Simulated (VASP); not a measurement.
# InAs: single point with PBE+D3(BJ)

The system is InAs, a slab with vacuum.

```xyz
4
Lattice="4.3354 0.0000 0.0000 -2.1677 3.7545 0.0000 0.0000 0.0000 18.8391" Properties=species:S:1:pos:R:3 pbc="T T T"
In    0.0000    2.5030    5.1695
In    2.1677    1.2515   10.0791
As    2.1677    1.2515    4.5000
As    4.3354    0.0000    9.4095
```

- Program: VASP 6.6.1
- Task: single point
- Functional: PBE
- Dispersion: D3(BJ)
- Potentials or basis: VASP PAW PBE potentials, release 64 (In_d, As)
- Cutoff: 400 eV
- k mesh: 6 × 6 × 1
- Occupations: gaussian, width 0.05 eV
- Spin: no spin polarisation
- Dipole correction: yes
- Further INCAR settings: ALGO = Normal; EDIFF = 1e-06; NBANDS = 26; NELMDL = -8

```yaml
Largest_force: 0.115 eV/Å
Band_gap_on_the_k_mesh: 0.11 eV, direct
Dispersion_energy_per_atom: -0.170 eV
```

Forces in eV/Å, atoms in the order of the input:
```
In   0.000  0.000  0.115
In   0.000  0.000 -0.036
As   0.000  0.000  0.010
As   0.000  0.000 -0.090
```

Levels at points of the mesh, in eV from the valence-band top:
| k point | band 15 | band 16 | band 17 | band 18 | band 19 | band 20 | band 21 | band 22 |
| --- | --- | --- | --- | --- | --- | --- | --- | --- |
| (0.00, 0.00, 0.00) | -0.76 | -0.76 | 0.00 | 0.00 | 0.11 | 0.85 | 2.41 | 3.77 |
| (0.50, 0.00, 0.00) | -2.00 | -1.26 | -1.23 | -0.47 | 0.85 | 1.77 | 1.98 | 2.80 |

It took 54 s on 1 thread of Intel(R) Xeon(R) Platinum 8488C (Sapphire Rapids), on a shared host, peak memory 0.31 GiB.

Caveat: spin-orbit coupling is left out, which moves the levels of the heavy elements.
